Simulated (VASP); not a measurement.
Nb:

```xyz
1
Lattice="0.0000 2.1150 2.0727 2.1150 0.0000 2.0727 2.1150 2.1150 0.0000" Properties=species:S:1:pos:R:3 pbc="T T T"
Nb    0.0000    0.0000    0.0000
```

This cell differs from its parent crystal: zz strain of -2 %.

Base run:

* Program: VASP 6.6.1
* Functional: PBEsol
* Potentials or basis: VASP PAW PBE potentials, release 64 (Nb_sv)
* Cutoff: 500 eV
* k mesh: 13 × 13 × 13
* Occupations: fermi-dirac, width 0.08 eV
* Spin: no spin polarisation

Its results: band gap on the k mesh zero (an odd number of electrons rules out a gap without spin polarisation); pressure -3.9 GPa.

Problem. The run is repeated on the same cell with these changes: cutoff from 500 eV to 400 eV; further incar settings from ALGO = Normal; EDIFF = 1e-06; NBANDS = 12 to ALGO = Normal; EDIFF = 1e-08; NBANDS = 12. What comes out?

Solution. Band gap on the k mesh zero (an odd number of electrons rules out a gap without spin polarisation); pressure -4.4 GPa.

Caveats: the PAW data sets were made with another functional, which shifts forces and pressure a little; the stress differs along the axes, from -8 to -2 GPa (at least some runs); the stress differs along the axes, from -8 to -3 GPa (at least some runs).

Of two timed runs behind this, the shorter took 31 s of wall time and the longer 34 s, on one MPI rank of Intel Xeon 8481C. Among them: PBEsol single point, 31 s. Launch command: `mpirun -np 1 vasp_std > vasp.out`. The hosts were shared with other jobs.
